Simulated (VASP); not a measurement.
# Si3Ge (Pm-3m) in VASP: further runs

The runs below take Si3Ge through single point, relaxation of cell and atoms, with PBE.

Program: VASP 6.6.1. These are calculated values, not measurements. Logs are shortened: lines on timing, memory, paths and dates and some standing lists are left out, and cuts for length are marked.

## Step 1: The cell of the first run

It takes space group Pm-3m (No. 221, cubic). The conventional cell has a = 4.020 Å, b = 4.020 Å, c = 4.020 Å, α = 90.00°, β = 90.00°, γ = 90.00°. Within 3.7 Å of Si (site symmetry 4/mmm) lie 8 Si at 2.84 Å and 4 Ge at 2.84 Å. Ge (site symmetry m-3m) has 12 Si at 2.84 Å within 3.7 Å.

## Step 2: Single point, PBE

Contents of INCAR:

```
SYSTEM = Si3Ge
PREC     = Accurate       ! precision mode
ENCUT    = 500            ! plane-wave cutoff, eV
EDIFF    = 1E-6           ! SCF threshold, eV
ISMEAR   = 0              ! smearing method
SIGMA    = 0.1            ! smearing width, eV
LREAL    = .False.        ! projectors in reciprocal space
LASPH    = .True.         ! aspherical terms in the spheres
NELM     = 120            ! most SCF steps
ALGO     = Normal         ! electronic algorithm
ISIF     = 2              ! what is computed and relaxed
LWAVE    = .False.        ! write WAVECAR
LCHARG   = .False.        ! write CHGCAR
GGA      = PE             ! functional
NBANDS   = 21             ! bands
GGA_COMPAT= .False.
```

Contents of KPOINTS:

```
Automatic mesh
0
Gamma
  4 4 4
  0 0 0
```

Contents of POSCAR:

```
Si3Ge
1.0
    4.0204627300      0.0000000000      0.0000000000
    0.0000000000      4.0204627300      0.0000000000
    0.0000000000      0.0000000000      4.0204627300
Si Ge
3 1
Direct
    0.0000000000      0.5000000000      0.5000000000
    0.5000000000      0.0000000000      0.5000000000
    0.5000000000      0.5000000000      0.0000000000
    0.0000000000      0.0000000000      0.0000000000
```

Potentials or basis: VASP PAW PBE potentials, release 64 (Si, Ge_d).

Started as:

```sh
> cat potpaw_PBE.64/Si/POTCAR potpaw_PBE.64/Ge_d/POTCAR > POTCAR
> mpirun -np 1 vasp_std > vasp.out
```

OUTCAR:

```text
SYSTEM = Si3Ge
   PREC = Accurate
   ENCUT = 500
   EDIFF = 1E-6
   ISMEAR = 0
   LREAL = .False.
   LASPH = .True.
   NELM = 120
   ISIF = 2
   GGA = PE

 ion  position               nearest neighbor table
   1  0.000  0.500  0.500-   2 2.84   3 2.84   4 2.84   3 2.84   4 2.84   2 2.84   4 2.84   4 2.84
                             2 2.84   3 2.84   3 2.84   2 2.84
   2  0.500  0.000  0.500-   1 2.84   3 2.84   4 2.84   3 2.84   4 2.84   1 2.84   3 2.84   3 2.84
                             1 2.84   4 2.84   4 2.84   1 2.84
   3  0.500  0.500  0.000-   1 2.84   2 2.84   4 2.84   1 2.84   2 2.84   2 2.84   4 2.84   2 2.84
                             1 2.84   4 2.84   1 2.84   4 2.84
   4  0.000  0.000  0.000-   1 2.84   2 2.84   3 2.84   1 2.84   2 2.84   1 2.84   3 2.84   1 2.84
                             2 2.84   3 2.84   2 2.84   3 2.84

  LATTYP: Found a simple cubic cell.
 ALAT       =     4.0204627300

  Lattice vectors:

 A1 = (   4.0204627300,   0.0000000000,   0.0000000000)
 A2 = (   0.0000000000,   4.0204627300,   0.0000000000)
 A3 = (   0.0000000000,   0.0000000000,   4.0204627300)

Analysis of symmetry for initial positions (statically):
=====================================================================
 Subroutine PRICEL returns:
 Original cell was already a primitive cell.

 Routine SETGRP: Setting up the symmetry group for a
 simple cubic supercell.

 Subroutine GETGRP returns: Found 48 space group operations
 (whereof 48 operations were pure point group operations)
 out of a pool of 48 trial point group operations.

The static configuration has the point symmetry O_h .

Analysis of symmetry for dynamics (positions and initial velocities):
=====================================================================
 Subroutine PRICEL returns:
 Original cell was already a primitive cell.

 Routine SETGRP: Setting up the symmetry group for a
 simple cubic supercell.

 Subroutine GETGRP returns: Found 48 space group operations
 (whereof 48 operations were pure point group operations)
 out of a pool of 48 trial point group operations.

The dynamic configuration has the point symmetry O_h .

 Subroutine INISYM returns: Found 48 space group operations
 (whereof 48 operations are pure point group operations),
 and found     1 'primitive' translations

----------------------------------------------------------------------------------------

                                     Primitive cell

  volume of cell :      64.9872

  direct lattice vectors                    reciprocal lattice vectors
     4.020462730  0.000000000  0.000000000     0.248727589  0.000000000  0.000000000
     0.000000000  4.020462730  0.000000000     0.000000000  0.248727589  0.000000000
     0.000000000  0.000000000  4.020462730     0.000000000  0.000000000  0.248727589

  length of vectors
     4.020462730  4.020462730  4.020462730     0.248727589  0.248727589  0.248727589

  position of ions in fractional coordinates (direct lattice)
     0.000000000  0.500000000  0.500000000
     0.500000000  0.000000000  0.500000000
     0.500000000  0.500000000  0.000000000
     0.000000000  0.000000000  0.000000000

  ion indices of the primitive-cell ions
   primitive index   ion index
                 1           1
                 2           2
                 3           3
                 4           4

----------------------------------------------------------------------------------------

 KPOINTS: Automatic mesh

Automatic generation of k-mesh.
 Grid dimensions read from file:
 generate k-points for:    4    4    4

 Generating k-lattice:

  Cartesian coordinates                     Fractional coordinates (reciprocal lattice)
     0.062181897  0.000000000  0.000000000     0.250000000  0.000000000  0.000000000
     0.000000000  0.062181897  0.000000000     0.000000000  0.250000000  0.000000000
     0.000000000  0.000000000  0.062181897     0.000000000  0.000000000  0.250000000

  Length of vectors
     0.062181897  0.062181897  0.062181897

  Shift w.r.t. Gamma in fractional coordinates (k-lattice)
     0.000000000  0.000000000  0.000000000

 Subroutine IBZKPT returns following result:
 ===========================================

 Found     10 irreducible k-points:

 Following reciprocal coordinates:
            Coordinates               Weight
  0.000000  0.000000  0.000000      1.000000
  0.250000  0.000000  0.000000      6.000000
  0.500000  0.000000  0.000000      3.000000
  0.250000  0.250000  0.000000     12.000000
  0.500000  0.250000  0.000000     12.000000
  0.500000  0.500000  0.000000      3.000000
  0.250000  0.250000  0.250000      8.000000
  0.500000  0.250000  0.250000     12.000000
  0.500000  0.500000  0.250000      6.000000
  0.500000  0.500000  0.500000      1.000000
   k-points           NKPTS =     10   k-points in BZ     NKDIM =     10   number of bands    NBANDS=     21
   number of dos      NEDOS =    301   number of ions     NIONS =      4
   total plane-waves  NPLWV =  27000
   dimension x,y,z NGX =    30 NGY =   30 NGZ =   30
   dimension x,y,z NGXF=    60 NGYF=   60 NGZF=   60
   ions per type =               3   1
   NGX,Y,Z   is equivalent  to a cutoff of  12.40, 12.40, 12.40 a.u.
   NGXF,Y,Z  is equivalent  to a cutoff of  24.81, 24.81, 24.81 a.u.
 SYSTEM =  Si3Ge
   PREC   = accura    normal or accurate (medium, high low for compatibility)
   ISTART =      0    job   : 0-new  1-cont  2-samecut
   ICHARG =      2    charge: 1-file 2-atom 10-const
   ISPIN  =      1    spin polarized calculation?
   LNONCOLLINEAR =      F non collinear calculations
   LSORBIT =      F    spin-orbit coupling
   LASPH  =      T    aspherical Exc in radial PAW
   ENCUT  =  500.0 eV  36.75 Ry    6.06 a.u.   7.33  7.33  7.33*2*pi/ulx,y,z
   NELM   =    120;   NELMIN=  2; NELMDL= -5     # of ELM steps
   EDIFF  = 0.1E-05   stopping-criterion for ELM
   LREAL  =      F    real-space projection
   EDIFFG = 0.1E-04   stopping-criterion for IOM
   NSW    =      0    number of steps for IOM
   IBRION =     -1    ionic relax: 0-MD 1-quasi-New 2-CG
   NFREE  =      0    steps in history (QN), initial steepest desc. (CG)
   ISIF   =      2    stress and relaxation
   ISYM   =      2    0-nonsym 1-usesym 2-fastsym
   POTIM  = 0.5000    time-step for ionic-motion
   TEBEG  =    0.0;   TEEND  =   0.0 temperature during run
   PSTRESS=    0.0 pullay stress
   NELECT =      26.0000    total number of electrons
   NUPDOWN=      -1.0000    fix difference up-down
   EMIN   =  10.00;   EMAX   =-10.00  energy-range for DOS
   EFERMI =   0.00;   METHOD = LEGACY
   ISMEAR =     0;   SIGMA  =   0.10  broadening in eV -4-tet -1-fermi 0-gaus
   EFERMI_NEDOS =   21; number of points for ismear=-14 and -15
   IALGO  =     38    algorithm
   IMIX   =      4    mixing-type and parameters
     AMIX     =   0.40;   BMIX     =  1.00
     AMIX_MAG =   1.60;   BMIX_MAG =  1.00
  volume/ion in A,a.u.               =      16.25       109.64
  Fermi-wavevector in a.u.,A,eV,Ry     =   1.206303  2.279583 19.798763  1.455168
  Thomas-Fermi vector in A             =   2.341975
   LORBIT       =      0    0 simple, 1 ext, 2 COOP (PROOUT), +10 PAW based schemes
   GGA     = PE    functional components
   LHFCALC =     F    Hartree Fock is set to
   AEXX    =    0.0000 exact exchange contribution
   IVDW    =     0    specifies the selected vdW correction
   LEPSILON=     F    determine dielectric tensor
   LRPA    =     F    only Hartree local field effects (RPA)
 non-spin polarized calculation
 Gauss-broadening in eV      SIGMA  =   0.10
  energy-cutoff  :      500.00
  volume of cell :       64.99
 maximum number of plane-waves:      1671
 NGX is ok and might be reduce to    30
   NGX = 15   NGY = 15   NGZ = 15

 number of electron      25.9999971 magnetization

 Free energy of the ion-electron system (eV)
  ---------------------------------------------------
  ext. energy  EPLUGINS =         0.00000000
  ---------------------------------------------------
  free energy    TOTEN  =       -18.47122749 eV

  energy without entropy =      -18.45137728  energy(sigma->0) =      -18.46130239

 E-fermi :   8.7182     XC(G=0): -11.0639

 val. band max:        8.6925608097   @ k =   0.2500   0.0000   0.0000
 cond. band min:       8.7847438605   @ k =   0.2500   0.2500   0.0000
 fundamental gap:      0.0921830508
 Fermi energy:         8.7181596520

 k-point     1 :       0.0000    0.0000    0.0000
  band No.  band energies     occupation
      1     -16.0721      2.00000
      2     -16.0721      2.00000
      3     -16.0696      2.00000
      4     -16.0696      2.00000
      5     -16.0696      2.00000
      6      -5.0563      2.00000
[... 13 lines left out ...]
     20      13.7061      0.00000
     21      13.7061      0.00000

 k-point     2 :       0.2500    0.0000    0.0000
  band No.  band energies     occupation
      1     -16.0719      2.00000
      2     -16.0708      2.00000
      3     -16.0708      2.00000
      4     -16.0695      2.00000
      5     -16.0689      2.00000
      6      -4.4931      2.00000
[... 13 lines left out ...]
     20      15.5653      0.00000
     21      16.1070      0.00000

 k-point     3 :       0.5000    0.0000    0.0000
  band No.  band energies     occupation
      1     -16.0720      2.00000
      2     -16.0720      2.00000
      3     -16.0716      2.00000
      4     -16.0694      2.00000
      5     -16.0656      2.00000
      6      -2.9939      2.00000
[... 13 lines left out ...]
     20      13.6215      0.00000
     21      13.8765      0.00000
[... 121 lines left out ...]
 k-point     9 :       0.5000    0.5000    0.2500
  band No.  band energies     occupation
      1     -16.0752      2.00000
      2     -16.0734      2.00000
      3     -16.0734      2.00000
      4     -16.0650      2.00000
      5     -16.0617      2.00000
      6      -0.5825      2.00000
[... 13 lines left out ...]
     20      15.9046      0.00000
     21      15.9046      0.00000

 k-point    10 :       0.5000    0.5000    0.5000
  band No.  band energies     occupation
      1     -16.0750      2.00000
      2     -16.0750      2.00000
      3     -16.0750      2.00000
      4     -16.0616      2.00000
      5     -16.0616      2.00000
      6       0.3397      2.00000
[... 13 lines left out ...]
     20      16.6595      0.00000
     21      16.6595      0.00000

------------------------ aborting loop because EDIFF is reached ----------------------------------------

  FORCE on cell =-STRESS in cart. coord.  units (eV):
  Direction    XX          YY          ZZ          XY          YZ          ZX
  --------------------------------------------------------------------------------------
  -------------------------------------------------------------------------------------
  Total        0.1908963      0.1908963      0.1908963      0.0000000      0.0000000      0.0000000
  in kB        4.7063036      4.7063036      4.7063036      0.0000000      0.0000000      0.0000000
  external PRESSURE =       4.7063036 kB  Pullay stress =       0.0000000 kB

 VOLUME and BASIS-vectors are now :
 -----------------------------------------------------------------------------
  energy-cutoff  :      500.00
  volume of cell :       64.99
      direct lattice vectors                 reciprocal lattice vectors
     4.020462730  0.000000000  0.000000000     0.248727589  0.000000000  0.000000000
     0.000000000  4.020462730  0.000000000     0.000000000  0.248727589  0.000000000
     0.000000000  0.000000000  4.020462730     0.000000000  0.000000000  0.248727589

 POSITION                                       TOTAL-FORCE (eV/Angst)
 -----------------------------------------------------------------------------------
      0.00000      2.01023      2.01023         0.000000      0.000000      0.000000
      2.01023      0.00000      2.01023         0.000000      0.000000      0.000000
      2.01023      2.01023      0.00000         0.000000      0.000000      0.000000
      0.00000      0.00000      0.00000         0.000000      0.000000      0.000000
 -----------------------------------------------------------------------------------
    total drift:                                0.000000     -0.000000     -0.000000

  FREE ENERGIE OF THE ION-ELECTRON SYSTEM (eV)
  ---------------------------------------------------
  free  energy   TOTEN  =       -18.4712274922 eV

  energy  without entropy=      -18.4513772801  energy(sigma->0) =      -18.46130239
```

Wall time 14 s (1 thread of Intel Xeon 8259CL, shared host); peak memory 0.17 GiB.

What came out:

| Quantity | Value |
| --- | --- |
| Free energy | -18.4712 eV |
| Pressure | 0.5 GPa |
| Band gap on the k mesh | zero (band 13 reaches 11.43 eV, above the bottom of band 14 at 7.53 eV) |

Caveat: the k points lie up to 0.39 Å⁻¹ apart.

## Step 3: Single point, PBE

This run uses another cell than the first one, of 16.04 Å³/atom, 0.987 times its volume.

Contents of INCAR:

```
  PREC = Accurate
  ENCUT = 500
  EDIFF = 1E-6
  ISMEAR = 0
  SIGMA = 0.1
  LREAL = False
  LASPH = True
  NELM = 120
  ALGO = Normal
  ISIF = 2
  LWAVE = False
  LCHARG = True
  GGA = PE
  LELF = True
  LVHAR = True
  NBANDS = 21
  GGA_COMPAT = False
```

Contents of KPOINTS:

```
regular mesh
0
Gamma
  12 12 12
```

Contents of POSCAR:

```
Si3Ge
1.0
    4.0031844039      0.0000000000      0.0000000000
    0.0000000000      4.0031844039      0.0000000000
    0.0000000000      0.0000000000      4.0031844039
Si Ge
3 1
Direct
    0.0000000000      0.5000000000      0.5000000000
    0.5000000000      0.0000000000      0.5000000000
    0.5000000000      0.5000000000      0.0000000000
    0.0000000000      0.0000000000      0.0000000000
```

Potentials or basis: VASP PAW PBE potentials, release 64 (Si, Ge_d).

Started as:

```sh
> cat potpaw_PBE.64/Si/POTCAR potpaw_PBE.64/Ge_d/POTCAR > POTCAR
> mpirun -np 1 vasp_std > vasp.out
```

Run time: 1.7 min. Hardware: 1 thread of Intel Xeon 8259CL, shared host; peak memory 0.23 GiB.

The run converged. Its results:

```yaml
Free_energy: -18.5419 eV
Pressure: 0.0 GPa
Band_gap_on_the_k_mesh: zero (band 13 reaches 11.62 eV, above the bottom of band 14 at 7.64 eV)
```

Levels at points of the mesh, in eV from the Fermi level:
| k point | band 10 | band 11 | band 12 | band 13 | band 14 | band 15 | band 16 | band 17 |
| --- | --- | --- | --- | --- | --- | --- | --- | --- |
| (0.00, 0.00, 0.00) | -4.95 | -4.46 | -4.46 | 2.78 | 2.78 | 2.78 | 3.02 | 3.02 |
| (0.50, 0.00, 0.00) | -2.79 | -2.79 | -2.66 | -2.66 | -1.20 | -0.98 | 4.98 | 4.98 |
| (0.50, 0.50, 0.00) | -0.66 | -0.56 | -0.44 | -0.44 | -0.42 | -0.13 | -0.13 | -0.09 |
| (0.50, 0.50, 0.50) | -6.42 | -6.42 | -6.42 | -6.34 | 7.54 | 7.54 | 7.54 | 7.62 |

## Step 4: Relaxation of cell and atoms, PBE

Contents of INCAR:

```
SYSTEM = Si3Ge
ALGO     = Normal         ! electronic algorithm
EDIFF    = 1E-7           ! SCF threshold, eV
EDIFFG   = -0.01          ! ionic threshold
ENCUT    = 500            ! plane-wave cutoff, eV
GGA      = PE             ! functional
GGA_COMPAT= .False.      
IBRION   = 2              ! ionic algorithm
ISIF     = 3              ! what is computed and relaxed
ISMEAR   = 0              ! smearing method
LASPH    = .True.         ! aspherical terms in the spheres
LCHARG   = .False.        ! write CHGCAR
LREAL    = .False.        ! projectors in reciprocal space
LWAVE    = .False.        ! write WAVECAR
NELM     = 120            ! most SCF steps
NELMIN   = 4            
NSW      = 100            ! ionic steps
PREC     = Accurate       ! precision mode
SIGMA    = 0.1            ! smearing width, eV
```

Contents of KPOINTS:

```
k-points
0
Gamma
  12 12 12
  0 0 0
```

Contents of POSCAR:

```
Si3Ge
1.0
    4.0204627300      0.0000000000      0.0000000000
    0.0000000000      4.0204627300      0.0000000000
    0.0000000000      0.0000000000      4.0204627300
Si Ge
3 1
Direct
    0.0000000000      0.5000000000      0.5000000000
    0.5000000000      0.0000000000      0.5000000000
    0.5000000000      0.5000000000      0.0000000000
    0.0000000000      0.0000000000      0.0000000000
```

Started as:

```sh
> cat potpaw_PBE.64/Si/POTCAR potpaw_PBE.64/Ge_d/POTCAR > POTCAR
> mpirun -np 1 vasp_std > vasp.out
```

It took 2.5 min on 1 thread of Intel Xeon 8259CL, shared host; peak memory 0.23 GiB.

The run converged. Its results:

* Free energy: -18.5421 eV
* Relaxed volume: 16.04 Å³/atom
* Relaxed cell: a = 4.004 Å, b = 4.004 Å, c = 4.004 Å, α = 90.00°, β = 90.00°, γ = 90.00°
* Space group after relaxing (to 0.05 Å): Pm-3m (No. 221)
* Energy gained by relaxing: 0.6 meV/atom
* Ionic steps: 2
* Pressure after relaxing: -0.1 GPa

The path:
```csv
step,energy change (eV),largest force (eV/Å),pressure (GPa),volume (Å³)
1,0.0000,0.0000,-0.85,64.99
2,-0.0022,0.0000,-0.08,64.18
```

Final structure:
```yaml
crystal:
  lattice:
    - [4.00369, 0.00000, 0.00000]
    - [0.00000, 4.00369, 0.00000]
    - [0.00000, 0.00000, 4.00369]
  atoms:
    - { symbol: Si, position: [0.00000, 0.50000, 0.50000] }
    - { symbol: Si, position: [0.50000, 0.00000, 0.50000] }
    - { symbol: Si, position: [0.50000, 0.50000, 0.00000] }
    - { symbol: Ge, position: [0.00000, 0.00000, 0.00000] }
```

Levels at points of the mesh, in eV from the Fermi level:
```csv
k point,band 9,band 10,band 11,band 12,band 13,band 14,band 15,band 16,band 17
"(0.00, 0.00, 0.00)",-4.95,-4.95,-4.46,-4.46,2.77,2.77,2.77,3.02,3.02
"(0.50, 0.00, 0.00)",-3.25,-2.79,-2.79,-2.66,-2.66,-1.20,-0.98,4.98,4.99
"(0.50, 0.50, 0.00)",-9.06,-0.66,-0.56,-0.44,-0.44,-0.42,-0.13,-0.13,-0.09
"(0.50, 0.50, 0.50)",-7.32,-6.42,-6.42,-6.42,-6.34,7.54,7.54,7.55,7.62
```

Caveat: the bands computed are all filled at some k points, so no gap is given.

## Step 5: The runs side by side

| task | cell | k mesh | gap on the mesh (eV) | pressure (GPa) |
| --- | --- | --- | --- | --- |
| single point | a = 4.020 Å, 4 atoms | 4 × 4 × 4 | none | 0.5 |
| single point | a = 4.003 Å, 4 atoms | 12 × 12 × 12 | none | 0.0 |
| relaxation of cell and atoms | relaxed from a = 4.020 Å, 4 atoms | 12 × 12 × 12 | - | -0.1 |

Alike in all rows: level PBE; potentials or basis VASP PAW PBE potentials, release 64 (Si, Ge_d); no spin polarisation; cutoff (eV) 500; smearing gaussian 0.1 eV.

Caveats: some runs use coarse meshes; the bands computed are all filled at some k points, so no gap is given (some runs).

Absolute energies hang on the potentials; compare differences alone.
